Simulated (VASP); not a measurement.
Here is a VASP 6.6.1 calculation.

The input INCAR:

```
SYSTEM = Sb
PREC = Accurate ; ENCUT = 600
EDIFF = 1E-7 ; ISMEAR = -1
SIGMA = 0.05 ; LREAL = .FALSE.
LASPH = .TRUE. ; NELM = 60
ALGO = Normal ; ISIF = 3
LWAVE = .FALSE. ; LCHARG = .FALSE.
GGA = PE ; IVDW = 13
IBRION = 2 ; NSW = 60
EDIFFG = -0.01
```

KPOINTS

```
Automatic mesh
0
G
  9 6 6
  0 0 0
```

POSCAR

```
Sb
1.0
    3.1224020000      0.0000000000      0.0000000000
    0.0000000000      4.3475180000      0.0000000000
   -0.0389150000      0.0000000000      4.4058520000
Sb
2
Direct
    0.0113890000      0.2500000000      0.2411660000
    0.9886110000      0.7500000000      0.7588340000
```

Potentials or basis: VASP PAW PBE potentials, release 64 (Sb).

Command:

```console
$ cat potpaw_PBE.64/Sb/POTCAR > POTCAR
$ mpirun -np 1 vasp_std > vasp.out
```

(1) Estimate the relaxed volume.

(2) Estimate the band gap on the k mesh.

(3) What does it give for the space group after relaxing (to 0.1 Å)?

## Answers

(1) 28.61 Å³/atom.

(2) zero (bands 5 and 6 overlap by 8.81 eV).

(3) Pm-3m (No. 221).

Caveat: spin-orbit coupling is left out, which moves the levels of the heavy elements.

The PBE+D4 cell relaxation behind this (2 atoms in its input) needed 4.1 min of wall time on one MPI rank of Intel Xeon 6975P-C (Granite Rapids). The host was shared with other jobs.
